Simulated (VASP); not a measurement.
# AlRh in VASP: relaxation of the atoms with PBEsol+D3(BJ)

Aim: the relaxation of the atoms of AlRh with PBEsol+D3(BJ).

All numbers are computed with VASP 6.6.1; they aren't measurements. Logs are shortened: lines on timing, memory, paths and dates and some standing lists are left out, and cuts for length are marked.

## Step 1: The cell of the first run

The cell holds a slab with vacuum, 12 atoms: a = 2.943 Å, b = 4.162 Å, c = 24.405 Å, α = 90.00°, β = 90.00°, γ = 90.00°.

## Step 2: Relaxation of the atoms, PBEsol+D3(BJ)

Contents of INCAR:

```
SYSTEM = AlRh
ALGO     = Fast           ! electronic algorithm
DIPOL    = 0.5 0.5 0.500
EDIFF    = 1E-6           ! SCF threshold, eV
EDIFFG   = -0.01          ! ionic threshold
ENCUT    = 520            ! plane-wave cutoff, eV
GGA      = PS             ! functional
IBRION   = 2              ! ionic algorithm
IDIPOL   = 3            
ISIF     = 2              ! what is computed and relaxed
ISMEAR   = 1              ! smearing method
IVDW     = 12             ! dispersion correction
KPAR     = 4            
LASPH    = .True.         ! aspherical terms in the spheres
LCHARG   = .False.        ! write CHGCAR
LDIPOL   = .True.       
LREAL    = .False.        ! projectors in reciprocal space
LWAVE    = .False.        ! write WAVECAR
NELM     = 120            ! most SCF steps
NSW      = 90             ! ionic steps
PREC     = Accurate       ! precision mode
SIGMA    = 0.1            ! smearing width, eV
```

Contents of KPOINTS:

```
k-points
0
Gamma
  13 9 1
  0 0 0
```

Contents of POSCAR:

```
AlRh
1.0
    2.9429600000      0.0000000000      0.0000000000
    0.0000000000      4.1619739000      0.0000000000
    0.0000000000      0.0000000000     24.4049543900
Rh Al
6 6
Direct
    0.0000000000      0.0000000000      0.2868270100
    0.0000000000      0.5000000000      0.3720945700
    0.0000000000      0.0000000000      0.4573662200
    0.0000000000      0.5000000000      0.5426337800
    0.0000000000      0.0000000000      0.6279013500
    0.0000000000      0.5000000000      0.7131729900
    0.5000000000      0.5000000000      0.2868270100
    0.5000000000      0.0000000000      0.3720945700
    0.5000000000      0.5000000000      0.4573662200
    0.5000000000      0.0000000000      0.5426337800
    0.5000000000      0.5000000000      0.6279013500
    0.5000000000      0.0000000000      0.7131729900
```

Potentials or basis: VASP PAW PBE potentials, release 64 (Rh_pv, Al).

The run is started by

```bash
cat potpaw_PBE.64/Rh_pv/POTCAR potpaw_PBE.64/Al/POTCAR > POTCAR
mpirun -np 4 vasp_std > vasp.out
```

OUTCAR:

```text
SYSTEM = AlRh
   EDIFF = 1E-6
   EDIFFG = -0.01
   ENCUT = 520
   GGA = PS
   IBRION = 2
   ISIF = 2
   ISMEAR = 1
   IVDW = 12
   LASPH = .True.
   LREAL = .False.
   NELM = 120
   NSW = 90
   PREC = Accurate
 IVDW          = 12

 ion  position               nearest neighbor table
   1  0.000  0.000  0.287-   8 2.55   8 2.55   7 2.55   7 2.55   7 2.55   7 2.55   2 2.94   2 2.94

   2  0.000  0.500  0.372-   7 2.55   7 2.55   8 2.55   8 2.55   8 2.55   8 2.55   9 2.55   9 2.55
                             1 2.94   1 2.94   3 2.94   3 2.94
   3  0.000  0.000  0.457-  10 2.55  10 2.55   9 2.55   9 2.55   9 2.55   9 2.55   8 2.55   8 2.55
                             4 2.94   4 2.94   2 2.94   2 2.94
   4  0.000  0.500  0.543-   9 2.55   9 2.55  11 2.55  11 2.55  10 2.55  10 2.55  10 2.55  10 2.55
                             3 2.94   3 2.94   5 2.94   5 2.94
   5  0.000  0.000  0.628-  10 2.55  10 2.55  11 2.55  11 2.55  11 2.55  11 2.55  12 2.55  12 2.55
                             4 2.94   4 2.94   6 2.94   6 2.94
   6  0.000  0.500  0.713-  12 2.55  12 2.55  12 2.55  12 2.55  11 2.55  11 2.55   5 2.94   5 2.94

   7  0.500  0.500  0.287-   2 2.55   2 2.55   1 2.55   1 2.55   1 2.55   1 2.55   8 2.94   8 2.94

   8  0.500  0.000  0.372-   1 2.55   1 2.55   2 2.55   2 2.55   2 2.55   2 2.55   3 2.55   3 2.55
                             7 2.94   7 2.94   9 2.94   9 2.94
   9  0.500  0.500  0.457-   4 2.55   4 2.55   3 2.55   3 2.55   3 2.55   3 2.55   2 2.55   2 2.55
                            10 2.94  10 2.94   8 2.94   8 2.94
  10  0.500  0.000  0.543-   3 2.55   3 2.55   5 2.55   5 2.55   4 2.55   4 2.55   4 2.55   4 2.55
                             9 2.94   9 2.94  11 2.94  11 2.94
  11  0.500  0.500  0.628-   4 2.55   4 2.55   5 2.55   5 2.55   5 2.55   5 2.55   6 2.55   6 2.55
                            10 2.94  10 2.94  12 2.94  12 2.94
  12  0.500  0.000  0.713-   6 2.55   6 2.55   6 2.55   6 2.55   5 2.55   5 2.55  11 2.94  11 2.94

  LATTYP: Found a simple orthorhombic cell.
 ALAT       =     2.9429600000
 B/A-ratio  =     1.4142135469
 C/A-ratio  =     8.2926558261

  Lattice vectors:

 A1 = (   2.9429600000,   0.0000000000,   0.0000000000)
 A2 = (   0.0000000000,   4.1619739000,   0.0000000000)
 A3 = (   0.0000000000,   0.0000000000,  24.4049543900)

Analysis of symmetry for initial positions (statically):
=====================================================================
 Subroutine PRICEL returns:
 Original cell was already a primitive cell.

 Routine SETGRP: Setting up the symmetry group for a
 simple orthorhombic supercell.

 Subroutine GETGRP returns: Found  8 space group operations
 (whereof  4 operations were pure point group operations)
 out of a pool of  8 trial point group operations.

The static configuration has the point symmetry C_2v.
 The point group associated with its full space group is D_2h.

Analysis of symmetry for dynamics (positions and initial velocities):
=====================================================================
 Subroutine PRICEL returns:
 Original cell was already a primitive cell.

 Routine SETGRP: Setting up the symmetry group for a
 simple orthorhombic supercell.

 Subroutine GETGRP returns: Found  8 space group operations
 (whereof  4 operations were pure point group operations)
 out of a pool of  8 trial point group operations.

The dynamic configuration has the point symmetry C_2v.
 The point group associated with its full space group is D_2h.

 Subroutine INISYM returns: Found  8 space group operations
 (whereof  4 operations are pure point group operations),
 and found     1 'primitive' translations

----------------------------------------------------------------------------------------

                                     Primitive cell

  volume of cell :     298.9246

  direct lattice vectors                    reciprocal lattice vectors
     2.942960000  0.000000000  0.000000000     0.339793949  0.000000000  0.000000000
     0.000000000  4.161973900  0.000000000     0.000000000  0.240270608  0.000000000
     0.000000000  0.000000000 24.404954390     0.000000000  0.000000000  0.040975287

  length of vectors
     2.942960000  4.161973900 24.404954390     0.339793949  0.240270608  0.040975287

  position of ions in fractional coordinates (direct lattice)
     0.000000000  0.000000000  0.286827010
     0.000000000  0.500000000  0.372094570
     0.000000000  0.000000000  0.457366220
     0.000000000  0.500000000  0.542633780
     0.000000000  0.000000000  0.627901350
     0.000000000  0.500000000  0.713172990
[... 41 lines left out ...]
     0.000000000  0.000000000  0.000000000

 Subroutine IBZKPT returns following result:
 ===========================================

 Found     35 irreducible k-points:

 Following reciprocal coordinates:
            Coordinates               Weight
  0.000000  0.000000  0.000000      1.000000
  0.076923  0.000000  0.000000      2.000000
  0.153846  0.000000  0.000000      2.000000
  0.230769  0.000000  0.000000      2.000000
  0.307692  0.000000  0.000000      2.000000
  0.384615  0.000000  0.000000      2.000000
[... 16 lines left out ...]
  0.076923  0.333333  0.000000      4.000000
  0.153846  0.333333  0.000000      4.000000
 [... further k-points ...]
   k-points           NKPTS =     35   k-points in BZ     NKDIM =     35   number of bands    NBANDS=     64
   number of dos      NEDOS =    301   number of ions     NIONS =     12
   total plane-waves  NPLWV = 147456
   dimension x,y,z NGX =    24 NGY =   32 NGZ =  192
   dimension x,y,z NGXF=    48 NGYF=   64 NGZF=  384
   ions per type =               6   6
   NGX,Y,Z   is equivalent  to a cutoff of  13.56, 12.78, 13.08 a.u.
   NGXF,Y,Z  is equivalent  to a cutoff of  27.11, 25.56, 26.16 a.u.
 SYSTEM =  AlRh
   PREC   = accura    normal or accurate (medium, high low for compatibility)
   ISTART =      0    job   : 0-new  1-cont  2-samecut
   ICHARG =      2    charge: 1-file 2-atom 10-const
   ISPIN  =      1    spin polarized calculation?
   LNONCOLLINEAR =      F non collinear calculations
   LSORBIT =      F    spin-orbit coupling
   LASPH  =      T    aspherical Exc in radial PAW
   ENCUT  =  520.0 eV  38.22 Ry    6.18 a.u.   5.47  7.74 45.38*2*pi/ulx,y,z
   NELM   =    120;   NELMIN=  2; NELMDL= -5     # of ELM steps
   EDIFF  = 0.1E-05   stopping-criterion for ELM
   LREAL  =      F    real-space projection
   EDIFFG = -.1E-01   stopping-criterion for IOM
   NSW    =     90    number of steps for IOM
   IBRION =      2    ionic relax: 0-MD 1-quasi-New 2-CG
   NFREE  =      1    steps in history (QN), initial steepest desc. (CG)
   ISIF   =      2    stress and relaxation
   ISYM   =      2    0-nonsym 1-usesym 2-fastsym
   POTIM  = 0.5000    time-step for ionic-motion
   TEBEG  =    0.0;   TEEND  =   0.0 temperature during run
   PSTRESS=    0.0 pullay stress
   NELECT =     108.0000    total number of electrons
   NUPDOWN=      -1.0000    fix difference up-down
   EMIN   =  10.00;   EMAX   =-10.00  energy-range for DOS
   EFERMI =   0.00;   METHOD = LEGACY
   ISMEAR =     1;   SIGMA  =   0.10  broadening in eV -4-tet -1-fermi 0-gaus
   EFERMI_NEDOS =   21; number of points for ismear=-14 and -15
   IALGO  =     68    algorithm
   IMIX   =      4    mixing-type and parameters
     AMIX     =   0.40;   BMIX     =  1.00
     AMIX_MAG =   1.60;   BMIX_MAG =  1.00
  volume/ion in A,a.u.               =      24.91       168.10
  Fermi-wavevector in a.u.,A,eV,Ry     =   1.165992  2.203405 18.497624  1.359537
  Thomas-Fermi vector in A             =   2.302511
   LORBIT       =      0    0 simple, 1 ext, 2 COOP (PROOUT), +10 PAW based schemes
   GGA     = PS    functional components
   LHFCALC =     F    Hartree Fock is set to
   AEXX    =    0.0000 exact exchange contribution
   IVDW    =    12    specifies the selected vdW correction
   LEPSILON=     F    determine dielectric tensor
   LRPA    =     F    only Hartree local field effects (RPA)
 conjugate gradient relaxation of ions
 non-spin polarized calculation
 RMM-DIIS sequential band-by-band and
 Methfessel and Paxton  Order N= 1 SIGMA  =   0.10
  energy-cutoff  :      520.00
  volume of cell :      298.92
 maximum number of plane-waves:      8123
 NGX is ok and might be reduce to    24
   NGX = 11   NGY = 15   NGZ = 91

--------------------------------------- Ionic step        1  -------------------------------------------

 number of electron     108.0000010 magnetization

 Free energy of the ion-electron system (eV)
  ---------------------------------------------------
  ext. energy  EPLUGINS =         0.00000000
  ---------------------------------------------------
  free energy    TOTEN  =       -83.13814215 eV

  energy without entropy =      -83.13629567  energy(sigma->0) =      -83.13752666

------------------------ aborting loop because EDIFF is reached ----------------------------------------

 Edisp (eV)   -4.93841

 E8    (eV) :    -3.3828
[... 135 lines left out ...]
  FREE ENERGIE OF THE ION-ELECTRON SYSTEM (eV)
  ---------------------------------------------------
  free  energy   TOTEN  =       -88.2537745075 eV

  energy  without entropy=      -88.2572826847  energy(sigma->0) =      -88.25494390

[... ionic steps 4 to 12 ...]

--------------------------------------- Ionic step       13  -------------------------------------------

 number of electron     108.0000001 magnetization

------------------------ aborting loop because EDIFF is reached ----------------------------------------
[... 95 lines left out ...]
--------------------------------------- Ionic step       15  -------------------------------------------

 number of electron     108.0000002 magnetization

 dipolmoment           0.000000      0.000000      0.001169 electrons x Angstroem

 Free energy of the ion-electron system (eV)
  ---------------------------------------------------
  ext. energy  EPLUGINS =         0.00000000
  ---------------------------------------------------
  free energy    TOTEN  =       -83.34756610 eV

  energy without entropy =      -83.35074631  energy(sigma->0) =      -83.34862617

 E-fermi :   3.5799     XC(G=0):  -7.4853

 val. band max:        3.5583962280   @ k =   0.3846   0.1111   0.0000
 cond. band min:       3.6019145018   @ k =   0.2308   0.0000   0.0000
 fundamental gap:      0.0435182739
 Fermi energy:         3.5799464776

 k-point     1 :       0.0000    0.0000    0.0000
  band No.  band energies     occupation
      1     -43.0433      2.00000
      2     -43.0244      2.00000
      3     -42.9688      2.00000
      4     -42.9511      2.00000
      5     -42.9097      2.00000
      6     -42.8949      2.00000
[... 1597 lines left out ...]
     63       8.7578      0.00000
     64       8.9635      0.00000

 [... further k-points ...]

------------------------ aborting loop because EDIFF is reached ----------------------------------------

 vacuum level on the upper side and lower side of the slab       (xc-potential included)        -0.201        -0.218

 Edisp (eV)   -4.93024

 E8    (eV) :    -3.3770

  FORCE on cell =-STRESS in cart. coord.  units (eV):
  Direction    XX          YY          ZZ          XY          YZ          ZX
  --------------------------------------------------------------------------------------
  -------------------------------------------------------------------------------------
  Total      -6.41029    -4.57270    -0.15178     0.00000     0.00000     0.00000
  in kB     -34.35791   -24.50875    -0.81351     0.00000     0.00000     0.00000
  external pressure =      -19.89 kB  Pullay stress =        0.00 kB
[... 27 lines left out ...]
  FREE ENERGIE OF THE ION-ELECTRON SYSTEM (eV)
  ---------------------------------------------------
  free  energy   TOTEN  =       -88.2778094391 eV

  energy  without entropy=      -88.2809896461  energy(sigma->0) =      -88.27886951

 reached required accuracy - stopping structural energy minimisation

 vacuum level on the upper side and lower side of the slab         8.382         8.367
```

Wall time 21 min (4 MPI ranks of Intel Xeon Platinum 8488C (Sapphire Rapids), shared host); peak memory 0.72 GiB.

What came out:

```
Free energy                  : -88.2778 eV
Energy gained by relaxing    : 16.8 meV/atom
Ionic steps                  : 15
Largest force after relaxing : 0.005 eV/Å
Band gap on the k mesh       : zero (bands 54 and 55 overlap by 1.87 eV)
Dispersion energy per atom   : -0.411 eV
```

Forces on the atoms (eV/Å):
```
Rh   0.000  0.000  0.003
Rh   0.000  0.000  0.004
Rh   0.000  0.000  0.002
Rh   0.000  0.000 -0.002
Rh   0.000  0.000 -0.004
Rh   0.000  0.000 -0.003
Al   0.000  0.000 -0.003
Al   0.000  0.000 -0.001
Al   0.000  0.000  0.005
Al   0.000  0.000 -0.005
Al   0.000  0.000  0.001
Al   0.000  0.000  0.003
```

The path:
| step | energy change (eV) | largest force (eV/Å) | pressure (GPa) |
| --- | --- | --- | --- |
| 1 | 0.0000 | 0.8773 | -1.62 |
| 2 | -0.1525 | 0.4734 | -1.55 |
| 3 | -0.1772 | 0.2899 | -1.43 |
| 4 | -0.1919 | 0.1759 | -1.56 |
| 5 | -0.1977 | 0.0927 | -1.71 |
| 6 | -0.1996 | 0.0748 | -1.74 |
| 7 | -0.1998 | 0.0803 | -1.77 |
| 8 | -0.2007 | 0.0258 | -1.81 |
| 9 | -0.2008 | 0.0233 | -1.83 |
| 10 | -0.2010 | 0.0202 | -1.85 |
| 11 | -0.2010 | 0.0342 | -1.92 |
| 12 | -0.2011 | 0.0240 | -1.95 |
| 13 | -0.2012 | 0.0237 | -1.97 |
| 14 | -0.2012 | 0.0205 | -1.98 |
| 15 | -0.2013 | 0.0049 | -1.99 |

Final structure:
```
Rh Al
1.0
     2.94296    0.00000    0.00000
     0.00000    4.16197    0.00000
     0.00000    0.00000   24.40495
Rh Al
6 6
Cartesian
  0.0000 0.0000 7.0658
  0.0000 2.0810 9.1111
  0.0000 0.0000 11.1659
  0.0000 2.0810 13.2391
  0.0000 0.0000 15.2938
  0.0000 2.0810 17.3392
  1.4715 2.0810 6.8751
  1.4715 0.0000 9.0481
  1.4715 2.0810 11.1547
  1.4715 0.0000 13.2503
  1.4715 2.0810 15.3567
  1.4715 0.0000 17.5298
```

Caveat: the PAW data sets were made with another functional, which shifts forces and pressure a little.
